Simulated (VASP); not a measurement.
# TlS (R-3m) in VASP: notebook

TlS is run at these levels: LDA; tasks: single point.

Everything below comes from runs of VASP 6.6.1. Logs are shortened: lines on timing, memory, paths and dates and some standing lists are left out, and cuts for length are marked.

## (1) The cell of the first run

The structure is trigonal, space group R-3m (No. 166). The conventional cell has a = 4.003 Å, b = 4.003 Å, c = 21.911 Å, α = 90.00°, β = 90.00°, γ = 120.00°. Within 3.6 Å of Tl (site symmetry -3m) lie 6 S at 2.75 Å. Tl (site symmetry -3m) has 6 S at 3.16 Å and 12 Tl at 4.00 to 4.32 Å within 4.4 Å. S (site symmetry 3m) has 6 Tl at 2.75 to 3.16 Å within 3.6 Å.

## (2) Single point, LDA

INCAR reads:

```
PREC     = Accurate       # precision mode
ENCUT    = 520            # plane-wave cutoff, eV
EDIFF    = 1E-7           # SCF threshold, eV
ISMEAR   = -1             # smearing method
SIGMA    = 0.1            # smearing width, eV
LREAL    = F              # projectors in reciprocal space
LASPH    = T              # aspherical terms in the spheres
NELM     = 60             # most SCF steps
ALGO     = Normal         # electronic algorithm
ISIF     = 2              # what is computed and relaxed
LWAVE    = F              # write WAVECAR
LCHARG   = F              # write CHGCAR
GGA      = CA             # functional
NBANDS   = 27             # bands
```

KPOINTS reads:

```
Automatic mesh
0
Gamma
  6 6 6
```

POSCAR reads:

```
TlS
1.0
    2.0013342500      1.1554708700      7.3035166700
   -2.0013342500      1.1554708700      7.3035166700
    0.0000000000     -2.3109417400      7.3035166700
Tl S
2 2
Direct
    0.0000000000      0.0000000000      0.0000000000
    0.5000000000      0.5000000000      0.5000000000
    0.7351034600      0.7351034600      0.7351034600
    0.2648965400      0.2648965400      0.2648965400
```

Potentials or basis: VASP PAW LDA potentials, release 64 (Tl_d, S).

On the command line:

```sh
cat potpaw_LDA.64/Tl_d/POTCAR potpaw_LDA.64/S/POTCAR > POTCAR
mpirun -np 1 vasp_std > vasp.out
```

OUTCAR:

```text
PREC = Accurate
   ENCUT = 520
   EDIFF = 1E-7
   ISMEAR = -1
   LREAL = F
   LASPH = T
   NELM = 60
   ISIF = 2
   GGA = CA

 ion  position               nearest neighbor table
   1  0.000  0.000  0.000-   3 2.75   3 2.75   4 2.75   4 2.75   3 2.75   4 2.75
   2  0.500  0.500  0.500-   4 3.16   4 3.16   3 3.16   3 3.16   4 3.16   3 3.16
   3  0.735  0.735  0.735-   1 2.75   1 2.75   1 2.75   2 3.16   2 3.16   2 3.16
   4  0.265  0.265  0.265-   1 2.75   1 2.75   1 2.75   2 3.16   2 3.16   2 3.16

  LATTYP: Found a trigonal (rhomboedric) cell.
 ALAT       =     7.6604051760
 COS(alpha) =     0.8634895903

  Lattice vectors:

 A1 = (   2.0013342500,   1.1554708700,   7.3035166700)
 A2 = (  -2.0013342500,   1.1554708700,   7.3035166700)
 A3 = (   0.0000000000,  -2.3109417400,   7.3035166700)

Analysis of symmetry for initial positions (statically):
=====================================================================
 Subroutine PRICEL returns:
 Original cell was already a primitive cell.

 Routine SETGRP: Setting up the symmetry group for a
 trigonal (rhombohedral) supercell.

 Subroutine GETGRP returns: Found 12 space group operations
 (whereof 12 operations were pure point group operations)
 out of a pool of 12 trial point group operations.

The static configuration has the point symmetry D_3d.

Analysis of symmetry for dynamics (positions and initial velocities):
=====================================================================
 Subroutine PRICEL returns:
 Original cell was already a primitive cell.

 Routine SETGRP: Setting up the symmetry group for a
 trigonal (rhombohedral) supercell.

 Subroutine GETGRP returns: Found 12 space group operations
 (whereof 12 operations were pure point group operations)
 out of a pool of 12 trial point group operations.

The dynamic configuration has the point symmetry D_3d.

 Subroutine INISYM returns: Found 12 space group operations
 (whereof 12 operations are pure point group operations),
 and found     1 'primitive' translations

----------------------------------------------------------------------------------------

                                     Primitive cell

  volume of cell :     101.3356

  direct lattice vectors                    reciprocal lattice vectors
     2.001334250  1.155470870  7.303516670     0.249833330  0.144241340  0.045640114
    -2.001334250  1.155470870  7.303516670    -0.249833330  0.144241340  0.045640114
     0.000000000 -2.310941740  7.303516670     0.000000000 -0.288482680  0.045640114

  length of vectors
     7.660405176  7.660405176  7.660405177     0.292070671  0.292070671  0.292070671

  position of ions in fractional coordinates (direct lattice)
     0.000000000  0.000000000  0.000000000
     0.500000000  0.500000000  0.500000000
     0.735103460  0.735103460  0.735103460
     0.264896540  0.264896540  0.264896540

  ion indices of the primitive-cell ions
   primitive index   ion index
                 1           1
                 2           2
                 3           3
                 4           4

----------------------------------------------------------------------------------------

 KPOINTS: Automatic mesh

Automatic generation of k-mesh.
 Grid dimensions read from file:
 generate k-points for:    6    6    6

 Generating k-lattice:

  Cartesian coordinates                     Fractional coordinates (reciprocal lattice)
     0.041638888  0.024040223  0.007606686     0.166666667  0.000000000  0.000000000
    -0.041638888  0.024040223  0.007606686     0.000000000  0.166666667  0.000000000
     0.000000000 -0.048080447  0.007606686     0.000000000  0.000000000  0.166666667

  Length of vectors
     0.048678445  0.048678445  0.048678445

  Shift w.r.t. Gamma in fractional coordinates (k-lattice)
     0.000000000  0.000000000  0.000000000

 Subroutine IBZKPT returns following result:
 ===========================================

 Found     32 irreducible k-points:

 Following reciprocal coordinates:
            Coordinates               Weight
  0.000000  0.000000  0.000000      1.000000
  0.166667 -0.000000 -0.000000      6.000000
  0.333333 -0.000000  0.000000      6.000000
  0.500000 -0.000000  0.000000      3.000000
  0.166667  0.166667 -0.000000      6.000000
  0.333333  0.166667  0.000000     12.000000
[... 16 lines left out ...]
  0.500000  0.500000  0.166667      6.000000
 -0.333333  0.500000  0.166667     12.000000
 [... further k-points ...]
   k-points           NKPTS =     32   k-points in BZ     NKDIM =     32   number of bands    NBANDS=     27
   number of dos      NEDOS =    301   number of ions     NIONS =      4
   total plane-waves  NPLWV = 216000
   dimension x,y,z NGX =    60 NGY =   60 NGZ =   60
   dimension x,y,z NGXF=   120 NGYF=  120 NGZF=  120
   ions per type =               2   2
   NGX,Y,Z   is equivalent  to a cutoff of  13.02, 13.02, 13.02 a.u.
   NGXF,Y,Z  is equivalent  to a cutoff of  26.04, 26.04, 26.04 a.u.
 SYSTEM =  unknown system
   PREC   = accura    normal or accurate (medium, high low for compatibility)
   ISTART =      0    job   : 0-new  1-cont  2-samecut
   ICHARG =      2    charge: 1-file 2-atom 10-const
   ISPIN  =      1    spin polarized calculation?
   LNONCOLLINEAR =      F non collinear calculations
   LSORBIT =      F    spin-orbit coupling
   LASPH  =      T    aspherical Exc in radial PAW
   ENCUT  =  520.0 eV  38.22 Ry    6.18 a.u.  14.24 14.24 14.24*2*pi/ulx,y,z
   NELM   =     60;   NELMIN=  2; NELMDL= -5     # of ELM steps
   EDIFF  = 0.1E-06   stopping-criterion for ELM
   LREAL  =      F    real-space projection
   EDIFFG = 0.1E-05   stopping-criterion for IOM
   NSW    =      0    number of steps for IOM
   IBRION =     -1    ionic relax: 0-MD 1-quasi-New 2-CG
   NFREE  =      0    steps in history (QN), initial steepest desc. (CG)
   ISIF   =      2    stress and relaxation
   ISYM   =      2    0-nonsym 1-usesym 2-fastsym
   POTIM  = 0.5000    time-step for ionic-motion
   TEBEG  =    0.0;   TEEND  =   0.0 temperature during run
   PSTRESS=    0.0 pullay stress
   NELECT =      38.0000    total number of electrons
   NUPDOWN=      -1.0000    fix difference up-down
   EMIN   =  10.00;   EMAX   =-10.00  energy-range for DOS
   EFERMI =   0.00;   METHOD = LEGACY
   ISMEAR =    -1;   SIGMA  =   0.10  broadening in eV -4-tet -1-fermi 0-gaus
   EFERMI_NEDOS =   21; number of points for ismear=-14 and -15
   IALGO  =     38    algorithm
   IMIX   =      4    mixing-type and parameters
     AMIX     =   0.40;   BMIX     =  1.00
     AMIX_MAG =   1.60;   BMIX_MAG =  1.00
  volume/ion in A,a.u.               =      25.33       170.96
  Fermi-wavevector in a.u.,A,eV,Ry     =   1.180544  2.230904 18.962214  1.393683
  Thomas-Fermi vector in A             =   2.316834
   LORBIT       =      0    0 simple, 1 ext, 2 COOP (PROOUT), +10 PAW based schemes
   GGA     = CA    functional components
   LHFCALC =     F    Hartree Fock is set to
   AEXX    =    0.0000 exact exchange contribution
   IVDW    =     0    specifies the selected vdW correction
   LEPSILON=     F    determine dielectric tensor
   LRPA    =     F    only Hartree local field effects (RPA)
 non-spin polarized calculation
  energy-cutoff  :      520.00
  volume of cell :      101.34
 maximum number of plane-waves:      2763
 NGX is ok and might be reduce to    60

 number of electron      37.9999998 magnetization

 Free energy of the ion-electron system (eV)
  ---------------------------------------------------
  ext. energy  EPLUGINS =         0.00000000
  ---------------------------------------------------
  free energy    TOTEN  =       -16.04675901 eV

  energy without entropy =      -16.03091901  energy(sigma->0) =      -16.03883901

 E-fermi :   4.7898     XC(G=0): -10.0228

 val. band max:        4.6763441753   @ k =   0.5000   0.3333   0.3333
 cond. band min:       4.8131719395   @ k =   0.5000   0.5000   0.5000
 fundamental gap:      0.1368277642
 Fermi energy:         4.7897737941

 k-point     1 :       0.0000    0.0000    0.0000
  band No.  band energies     occupation
      1      -8.4756      2.00000
      2      -7.2909      2.00000
      3      -6.4989      2.00000
      4      -6.4989      2.00000
      5      -6.3814      2.00000
      6      -6.2798      2.00000
[... 19 lines left out ...]
     26      12.2804      0.00000
     27      12.4686      0.00000

 k-point     2 :       0.1667   -0.0000   -0.0000
  band No.  band energies     occupation
      1      -8.2652      2.00000
      2      -7.5556      2.00000
      3      -6.4664      2.00000
      4      -6.3618      2.00000
      5      -6.3294      2.00000
      6      -6.2733      2.00000
[... 19 lines left out ...]
     26      11.3271      0.00000
     27      11.8578      0.00000

 k-point     3 :       0.3333   -0.0000    0.0000
  band No.  band energies     occupation
      1      -7.9701      2.00000
      2      -7.6427      2.00000
      3      -6.4308      2.00000
      4      -6.3804      2.00000
      5      -6.2687      2.00000
      6      -6.2265      2.00000
[... 19 lines left out ...]
     26      11.1137      0.00000
     27      11.3967      0.00000

 k-point     4 :       0.5000   -0.0000    0.0000
  band No.  band energies     occupation
      1      -8.0148      2.00000
      2      -7.4324      2.00000
      3      -6.4274      2.00000
      4      -6.4038      2.00000
      5      -6.2367      2.00000
      6      -6.1859      2.00000
[... 19 lines left out ...]
     26      11.1132      0.00000
     27      11.2187      0.00000

 k-point     5 :       0.1667    0.1667   -0.0000
  band No.  band energies     occupation
      1      -8.2529      2.00000
      2      -7.5754      2.00000
      3      -6.4656      2.00000
      4      -6.3570      2.00000
      5      -6.3345      2.00000
      6      -6.2743      2.00000
[... 19 lines left out ...]
     26      10.8843      0.00000
     27      12.3361      0.00000

 k-point     6 :       0.3333    0.1667    0.0000
  band No.  band energies     occupation
      1      -7.9252      2.00000
      2      -7.7791      2.00000
      3      -6.3907      2.00000
      4      -6.3445      2.00000
      5      -6.3170      2.00000
      6      -6.2414      2.00000
[... 444 lines left out ...]
      1      -7.9334      2.00000
      2      -7.5914      2.00000
      3      -6.3678      2.00000
      4      -6.3050      2.00000
      5      -6.2663      2.00000
      6      -6.1926      2.00000
[... 19 lines left out ...]
     26      11.3856      0.00000
     27      12.3875      0.00000

 k-point    22 :      -0.1667    0.3333    0.1667
  band No.  band energies     occupation
      1      -7.9429      2.00000
      2      -7.5649      2.00000
      3      -6.3671      2.00000
      4      -6.2863      2.00000
      5      -6.2560      2.00000
      6      -6.1819      2.00000
[... 19 lines left out ...]
     26      11.6180      0.00000
     27      12.7289      0.00000

 k-point    23 :       0.5000    0.5000    0.1667
  band No.  band energies     occupation
      1      -7.9975      2.00000
      2      -7.5836      2.00000
      3      -6.4349      2.00000
      4      -6.3912      2.00000
      5      -6.2792      2.00000
      6      -6.2270      2.00000
[... 19 lines left out ...]
     26      11.4928      0.00000
     27      11.9713      0.00000

 k-point    24 :      -0.3333    0.5000    0.1667
  band No.  band energies     occupation
      1      -7.9505      2.00000
      2      -7.5624      2.00000
      3      -6.3710      2.00000
      4      -6.2882      2.00000
      5      -6.2707      2.00000
      6      -6.1798      2.00000
[... 19 lines left out ...]
     26      11.4698      0.00000
     27      12.3146      0.00000

 [... further k-points ...]

------------------------ aborting loop because EDIFF is reached ----------------------------------------

  FORCE on cell =-STRESS in cart. coord.  units (eV):
  Direction    XX          YY          ZZ          XY          YZ          ZX
  --------------------------------------------------------------------------------------
  -------------------------------------------------------------------------------------
  Total       -2.1403815     -2.1403815     -2.5654264      0.0000000      0.0000000      0.0000000
  in kB      -33.8407418    -33.8407419    -40.5609611      0.0000000      0.0000000      0.0000000
  external PRESSURE =     -36.0808149 kB  Pullay stress =       0.0000000 kB

 VOLUME and BASIS-vectors are now :
 -----------------------------------------------------------------------------
  energy-cutoff  :      520.00
  volume of cell :      101.34
      direct lattice vectors                 reciprocal lattice vectors
     2.001334250  1.155470870  7.303516670     0.249833330  0.144241340  0.045640114
    -2.001334250  1.155470870  7.303516670    -0.249833330  0.144241340  0.045640114
     0.000000000 -2.310941740  7.303516670     0.000000000 -0.288482680  0.045640114

 POSITION                                       TOTAL-FORCE (eV/Angst)
 -----------------------------------------------------------------------------------
      0.00000      0.00000      0.00000         0.000000      0.000000      0.000000
      0.00000      0.00000     10.95528         0.000000     -0.000000      0.000000
      0.00000      0.00000     16.10652         0.000000     -0.000000      0.046865
      0.00000      0.00000      5.80403         0.000000      0.000000     -0.046865
 -----------------------------------------------------------------------------------
    total drift:                               -0.000000     -0.000000      0.000000

  FREE ENERGIE OF THE ION-ELECTRON SYSTEM (eV)
  ---------------------------------------------------
  free  energy   TOTEN  =       -16.0467590146 eV

  energy  without entropy=      -16.0309190129  energy(sigma->0) =      -16.03883901
```

Wall time 6 min (1 thread of Oxide Virtual Turin-like, shared host); peak memory 0.33 GiB.

Results:

```
Free energy            : -16.0468 eV
Pressure               : -3.6 GPa
Largest force          : 0.047 eV/Å
Band gap on the k mesh : zero (bands 19 and 20 overlap by 0.33 eV)
```

Forces in eV/Å, atoms in the order of the input:
```
Tl   0.000  0.000  0.000
Tl   0.000  0.000  0.000
S    0.000  0.000  0.047
S    0.000  0.000 -0.047
```

Caveat: the cell stands under tension; spin-orbit coupling is left out, which moves the levels of the heavy elements.

## (3) Single point, LDA

INCAR reads:

```
  PREC = Accurate
  ENCUT = 520
  EDIFF = 1E-6
  ISMEAR = -1
  SIGMA = 0.1
  LREAL = False
  LASPH = True
  NELM = 60
  ALGO = Normal
  ISIF = 2
  LWAVE = False
  LCHARG = False
  NBANDS = 27
```

KPOINTS is that of step 2.

POSCAR is that of step 2.

Potentials or basis: VASP PAW LDA potentials, release 64 (Tl_d, S).

On the command line:

```sh
cat potpaw_LDA.64/Tl_d/POTCAR potpaw_LDA.64/S/POTCAR > POTCAR
mpirun -np 1 vasp_std > vasp.out
```

It took 3.8 min on 1 thread of Oxide Virtual Turin-like, shared host; peak memory 0.33 GiB.

The run converged. Its results:

```yaml
Free_energy: -16.0468 eV
Pressure: -3.6 GPa
Largest_force: 0.047 eV/Å
Band_gap_on_the_k_mesh: zero (bands 19 and 20 overlap by 0.33 eV)
```

Forces in eV/Å, atoms in the order of the input:
```
Tl   0.000  0.000  0.000
Tl   0.000  0.000  0.000
S    0.000  0.000  0.047
S    0.000  0.000 -0.047
```

Stress tensor (GPa, compression positive):
```
-3.38  0.00  0.00
 0.00 -3.38  0.00
 0.00  0.00 -4.06
```

Levels at points of the mesh, in eV from the Fermi level:
```tsv
k point	band 17	band 18	band 19	band 20	band 21	band 22
(0.00, 0.00, 0.00)	-1.49	-0.90	-0.90	1.83	2.24	4.41
(0.50, 0.00, 0.00)	-2.49	-1.39	-1.34	-0.31	2.69	4.07
(0.50, 0.50, 0.00)	-2.73	-1.15	-0.96	1.08	1.60	3.33
(0.50, 0.50, 0.50)	-1.01	-1.01	0.02	0.09	3.19	4.90
```

Caveat: the cell stands under tension; spin-orbit coupling is left out, which moves the levels of the heavy elements.

The gap in the log of VASP goes by the Fermi energy; the results here count the filled bands.